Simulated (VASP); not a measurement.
# La3YO2 (R-3m) in VASP: single point with PBE

Aim: the single point of La3YO2 with PBE.

All numbers are computed with VASP 6.6.1; they aren't measurements. Logs are shortened: lines on timing, memory, paths and dates and some standing lists are left out, and cuts for length are marked.

## 1. The cell of the first run

It takes space group R-3m (No. 166, trigonal). Conventional cell: a = 7.821 Å, b = 7.821 Å, c = 9.315 Å, α = 90.00°, β = 90.00°, γ = 120.00°. La (site symmetry 2/m) has 2 O at 2.42 Å within 3.2 Å. Within 3.2 Å of La (site symmetry 2/m) lie 2 O at 2.42 Å. Y (site symmetry -3m) has 2 O at 2.23 Å within 3.0 Å. Within 3.0 Å of O (site symmetry 3m) lie 1 Y at 2.23 Å and 3 La at 2.42 Å.

## 2. Single point, PBE

Input file INCAR:

```
SYSTEM = La3YO2
  ALGO = Normal
  EDIFF = 1E-6
  ENCUT = 600
  GGA = PE
  GGA_COMPAT = .False.
  ISIF = 2
  ISMEAR = 0
  LASPH = .True.
  LCHARG = .False.
  LMAXMIX = 6
  LREAL = .False.
  LWAVE = .False.
  NBANDS = 68
  NELM = 200
  PREC = Accurate
  SIGMA = 0.2
```

Input file KPOINTS:

```
k-points
0
Gamma
  4 4 2
  0 0 0
```

Input file POSCAR:

```
La3YO2
1.0
    3.9105730953      2.2577704292      3.1050152097
   -3.9105730953      2.2577704292      3.1050152097
    0.0000000000     -9.0310817170      6.2100304194
La Y O
6 2 4
Direct
    1.0000000000      1.0000000000      0.2500000000
    1.0000000000      1.0000000000      0.7500000000
    0.5000000000      1.0000000000      0.0000000000
    0.5000000000      1.0000000000      0.5000000000
    0.0000000000      0.5000000000      0.0000000000
    1.0000000000      0.5000000000      0.5000000000
    0.5000000000      0.5000000000      0.2500000000
    0.5000000000      0.5000000000      0.7500000000
    0.7395974278      0.7395974278      0.3697987139
    0.7395974278      0.7395974278      0.8697987139
    0.2604025722      0.2604025722      0.1302012861
    0.2604025722      0.2604025722      0.6302012861
```

Potentials or basis: VASP PAW PBE potentials, release 64 (La, Y_sv, O).

Launch:

```sh
$ cat potpaw_PBE.64/La/POTCAR potpaw_PBE.64/Y_sv/POTCAR potpaw_PBE.64/O/POTCAR > POTCAR
$ mpirun -np 1 vasp_std > vasp.out
```

OUTCAR:

```text
SYSTEM = La3YO2
   EDIFF = 1E-6
   ENCUT = 600
   GGA = PE
   ISIF = 2
   ISMEAR = 0
   LASPH = .True.
   LREAL = .False.
   NELM = 200
   PREC = Accurate

 ion  position               nearest neighbor table
   1  0.000  0.000  0.250-   9 2.42  11 2.42   7 3.84   7 3.84   7 3.91   7 3.91
   2  0.000  0.000  0.750-  10 2.42  12 2.42   8 3.84   8 3.84   8 3.91   8 3.91
   3  0.500  0.000  0.000-  10 2.42  11 2.42   7 3.84   8 3.84   7 3.91   8 3.91
   4  0.500  0.000  0.500-   9 2.42  12 2.42   8 3.84   7 3.84   7 3.91   8 3.91
   5  0.000  0.500  0.000-  10 2.42  11 2.42   7 3.84   8 3.84   7 3.91   8 3.91
   6  0.000  0.500  0.500-   9 2.42  12 2.42   8 3.84   7 3.84   7 3.91   8 3.91
   7  0.500  0.500  0.250-   9 2.23  11 2.23   1 3.84   1 3.84   6 3.84   3 3.84   5 3.84   4 3.84
                             4 3.91   3 3.91   6 3.91   5 3.91   1 3.91   1 3.91
   8  0.500  0.500  0.750-  10 2.23  12 2.23   2 3.84   2 3.84   5 3.84   4 3.84   6 3.84   3 3.84
                             4 3.91   5 3.91   6 3.91   3 3.91   2 3.91   2 3.91
   9  0.740  0.740  0.370-   7 2.23   1 2.42   6 2.42   4 2.42
  10  0.740  0.740  0.870-   8 2.23   2 2.42   5 2.42   3 2.42
  11  0.260  0.260  0.130-   7 2.23   1 2.42   5 2.42   3 2.42
  12  0.260  0.260  0.630-   8 2.23   2 2.42   6 2.42   4 2.42

  LATTYP: Found a base centered monoclinic cell.
 ALAT       =     7.6781890478
 B/A-ratio  =     1.0186186016
 C/A-ratio  =     1.7211670879
 COS(beta)  =    -0.5591648546

  Lattice vectors:

 A1 = (  -3.9105730953,  -2.2577704292,  -3.1050152097)
 A2 = (   3.9105730953,  -2.2577704292,  -3.1050152097)
 A3 = (   0.0000000000,  -4.5155408586,  12.4200608388)

Analysis of symmetry for initial positions (statically):
=====================================================================
 Subroutine PRICEL returns following result:

  LATTYP: Found a trigonal (rhomboedric) cell.
 ALAT       =     5.4800756105
 COS(alpha) =    -0.0184453049

  Lattice vectors:

 A1 = (   3.9105730953,   2.2577704292,   3.1050152097)
 A2 = (  -3.9105730953,   2.2577704292,   3.1050152097)
 A3 = (   0.0000000000,  -4.5155408585,   3.1050152097)

   2 primitive cells build up your supercell.

 Routine SETGRP: Setting up the symmetry group for a
 base centered monoclinic supercell.

 Subroutine GETGRP returns: Found  4 space group operations
 (whereof  4 operations were pure point group operations)
 out of a pool of  4 trial point group operations.

The static configuration has the point symmetry C_2h.

Analysis of symmetry for dynamics (positions and initial velocities):
=====================================================================
 Subroutine PRICEL returns following result:

  LATTYP: Found a trigonal (rhomboedric) cell.
 ALAT       =     5.4800756105
 COS(alpha) =    -0.0184453049

  Lattice vectors:

 A1 = (   3.9105730953,   2.2577704292,   3.1050152097)
 A2 = (  -3.9105730953,   2.2577704292,   3.1050152097)
 A3 = (   0.0000000000,  -4.5155408585,   3.1050152097)

   2 primitive cells build up your supercell.

 Routine SETGRP: Setting up the symmetry group for a
 base centered monoclinic supercell.

 Subroutine GETGRP returns: Found  4 space group operations
 (whereof  4 operations were pure point group operations)
 out of a pool of  4 trial point group operations.

The dynamic configuration has the point symmetry C_2h.

 Subroutine INISYM returns: Found  4 space group operations
 (whereof  4 operations are pure point group operations),
 and found     2 'primitive' translations

----------------------------------------------------------------------------------------

                                     Primitive cell

  volume of cell :     164.4884

  direct lattice vectors                    reciprocal lattice vectors
     3.910573095  2.257770429  3.105015210     0.127858497  0.073819138  0.107353205
    -3.910573095  2.257770429  3.105015210    -0.127858497  0.073819138  0.107353205
[... 54 lines left out ...]
|                                                                             |
|        The reciprocal lattice is base-centered monoclinic,                  |
|        whereas your k-lattice is rhombohedral (trigonal).                   |
|                                                                             |
|     Results are often still useful ...                                      |
|                                                                             |
 -----------------------------------------------------------------------------

 Subroutine IBZKPT returns following result:
 ===========================================

 Found     14 irreducible k-points:

 Following reciprocal coordinates:
            Coordinates               Weight
  0.000000  0.000000  0.000000      1.000000
  0.250000 -0.000000  0.000000      4.000000
  0.500000 -0.000000  0.000000      2.000000
  0.250000  0.250000  0.000000      2.000000
  0.500000  0.250000  0.000000      4.000000
 -0.250000  0.250000  0.000000      2.000000
  0.500000  0.500000  0.000000      1.000000
  0.000000  0.000000  0.500000      1.000000
  0.250000  0.000000  0.500000      4.000000
  0.500000  0.000000  0.500000      2.000000
  0.250000  0.250000  0.500000      2.000000
  0.500000  0.250000  0.500000      4.000000
 -0.250000  0.250000  0.500000      2.000000
  0.500000  0.500000  0.500000      1.000000
   k-points           NKPTS =     14   k-points in BZ     NKDIM =     14   number of bands    NBANDS=     68
   number of dos      NEDOS =    301   number of ions     NIONS =     12
   total plane-waves  NPLWV = 207360
   dimension x,y,z NGX =    48 NGY =   48 NGZ =   90
   dimension x,y,z NGXF=    96 NGYF=   96 NGZF=  180
   ions per type =               6   2   4
   NGX,Y,Z   is equivalent  to a cutoff of  14.56, 14.56, 13.65 a.u.
   NGXF,Y,Z  is equivalent  to a cutoff of  29.12, 29.12, 27.30 a.u.
 SYSTEM =  La3YO2
   PREC   = accura    normal or accurate (medium, high low for compatibility)
   ISTART =      0    job   : 0-new  1-cont  2-samecut
   ICHARG =      2    charge: 1-file 2-atom 10-const
   ISPIN  =      1    spin polarized calculation?
   LNONCOLLINEAR =      F non collinear calculations
   LSORBIT =      F    spin-orbit coupling
   LASPH  =      T    aspherical Exc in radial PAW
   ENCUT  =  600.0 eV  44.10 Ry    6.64 a.u.  10.95 10.95 21.89*2*pi/ulx,y,z
   NELM   =    200;   NELMIN=  2; NELMDL= -5     # of ELM steps
   EDIFF  = 0.1E-05   stopping-criterion for ELM
   LREAL  =      F    real-space projection
   EDIFFG = 0.1E-04   stopping-criterion for IOM
   NSW    =      0    number of steps for IOM
   IBRION =     -1    ionic relax: 0-MD 1-quasi-New 2-CG
   NFREE  =      0    steps in history (QN), initial steepest desc. (CG)
   ISIF   =      2    stress and relaxation
   ISYM   =      2    0-nonsym 1-usesym 2-fastsym
   POTIM  = 0.5000    time-step for ionic-motion
   TEBEG  =    0.0;   TEEND  =   0.0 temperature during run
   PSTRESS=    0.0 pullay stress
   NELECT =     112.0000    total number of electrons
   NUPDOWN=      -1.0000    fix difference up-down
   EMIN   =  10.00;   EMAX   =-10.00  energy-range for DOS
   EFERMI =   0.00;   METHOD = LEGACY
   ISMEAR =     0;   SIGMA  =   0.20  broadening in eV -4-tet -1-fermi 0-gaus
   EFERMI_NEDOS =   21; number of points for ismear=-14 and -15
   IALGO  =     38    algorithm
   IMIX   =      4    mixing-type and parameters
     AMIX     =   0.40;   BMIX     =  1.00
     AMIX_MAG =   1.60;   BMIX_MAG =  1.00
  volume/ion in A,a.u.               =      27.41       185.00
  Fermi-wavevector in a.u.,A,eV,Ry     =   1.143122  2.160187 17.779102  1.306727
  Thomas-Fermi vector in A             =   2.279818
   LORBIT       =      0    0 simple, 1 ext, 2 COOP (PROOUT), +10 PAW based schemes
   GGA     = PE    functional components
   LHFCALC =     F    Hartree Fock is set to
   AEXX    =    0.0000 exact exchange contribution
   IVDW    =     0    specifies the selected vdW correction
   LEPSILON=     F    determine dielectric tensor
   LRPA    =     F    only Hartree local field effects (RPA)
 non-spin polarized calculation
 Gauss-broadening in eV      SIGMA  =   0.20
  energy-cutoff  :      600.00
  volume of cell :      328.98
 maximum number of plane-waves:     11022
 NGX is ok and might be reduce to    48

 number of electron     111.9999993 magnetization

 Free energy of the ion-electron system (eV)
  ---------------------------------------------------
  ext. energy  EPLUGINS =         0.00000000
  ---------------------------------------------------
  free energy    TOTEN  =       -84.21323181 eV

  energy without entropy =      -84.01160812  energy(sigma->0) =      -84.11241996

 E-fermi :   6.3603     XC(G=0):  -9.4399

 val. band max:        6.3054573381   @ k =   0.5000  -0.0000   0.0000
 cond. band min:       6.4114957140   @ k =   0.2500  -0.0000   0.0000
 fundamental gap:      0.1060383759
 Fermi energy:         6.3602885691

 k-point     1 :       0.0000    0.0000    0.0000
  band No.  band energies     occupation
      1     -36.4291      2.00000
      2     -36.4291      2.00000
      3     -26.4376      2.00000
      4     -26.3857      2.00000
      5     -26.3321      2.00000
      6     -26.2787      2.00000
[... 983 lines left out ...]
     67       7.7604      0.00000
     68       7.7977      0.00000

------------------------ aborting loop because EDIFF is reached ----------------------------------------

  FORCE on cell =-STRESS in cart. coord.  units (eV):
  Direction    XX          YY          ZZ          XY          YZ          ZX
  --------------------------------------------------------------------------------------
  -------------------------------------------------------------------------------------
  Total       -0.1149587     -0.1150350     -0.2305407      0.0000000      0.0000747      0.0000000
  in kB       -0.5598702     -0.5602416     -1.1227756      0.0000000      0.0003636      0.0000000
  external PRESSURE =      -0.7476291 kB  Pullay stress =       0.0000000 kB

 VOLUME and BASIS-vectors are now :
 -----------------------------------------------------------------------------
  energy-cutoff  :      600.00
  volume of cell :      328.98
      direct lattice vectors                 reciprocal lattice vectors
     3.910573095  2.257770429  3.105015210     0.127858497  0.073819138  0.107353205
    -3.910573095  2.257770429  3.105015210    -0.127858497  0.073819138  0.107353205
     0.000000000 -9.031081717  6.210030419     0.000000000 -0.073819138  0.053676602

 POSITION                                       TOTAL-FORCE (eV/Angst)
 -----------------------------------------------------------------------------------
      0.00000     -2.25777      1.55251        -0.000000      0.000000     -0.000000
      0.00000     -6.77331      4.65752        -0.000000      0.000000     -0.000000
      1.95529      1.12889      1.55251        -0.000000      0.000000     -0.000000
      1.95529     -3.38666      4.65752         0.000000      0.000000     -0.000000
     -1.95529      1.12889      1.55251        -0.000000      0.000000     -0.000000
     -1.95529     -3.38666      4.65752         0.000000      0.000000     -0.000000
      0.00000     -0.00000      4.65752        -0.000000      0.000000     -0.000000
      0.00000     -4.51554      7.76254         0.000000      0.000000     -0.000000
      0.00000     -0.00000      6.88938        -0.000000      0.000028      0.038941
      0.00000     -4.51554      9.99440        -0.000000      0.000028      0.038941
      0.00000     -0.00000      2.42566        -0.000000     -0.000028     -0.038941
      0.00000     -4.51554      5.53068        -0.000000     -0.000028     -0.038941
 -----------------------------------------------------------------------------------
    total drift:                                0.000000     -0.000000      0.000000

  FREE ENERGIE OF THE ION-ELECTRON SYSTEM (eV)
  ---------------------------------------------------
  free  energy   TOTEN  =       -84.2132318084 eV

  energy  without entropy=      -84.0116081192  energy(sigma->0) =      -84.11241996
```

It took 23 min on 1 thread of Oxide Virtual Turin-like, shared host; peak memory 0.68 GiB.

What came out:

* Free energy: -84.2132 eV
* Pressure: -0.1 GPa
* Largest force: 0.039 eV/Å
* Band gap on the k mesh: zero (bands 56 and 57 overlap by 1.09 eV)

Forces on the atoms (eV/Å):
```
La   0.000  0.000  0.000
La   0.000  0.000  0.000
La   0.000  0.000  0.000
La   0.000  0.000  0.000
La   0.000  0.000  0.000
La   0.000  0.000  0.000
Y    0.000  0.000  0.000
Y    0.000  0.000  0.000
O    0.000  0.000  0.039
O    0.000  0.000  0.039
O    0.000  0.000 -0.039
O    0.000  0.000 -0.039
```

Caveat: spin-orbit coupling is left out, which moves the levels of the heavy elements.

The gap in the log of VASP goes by the Fermi energy; the results here count the filled bands.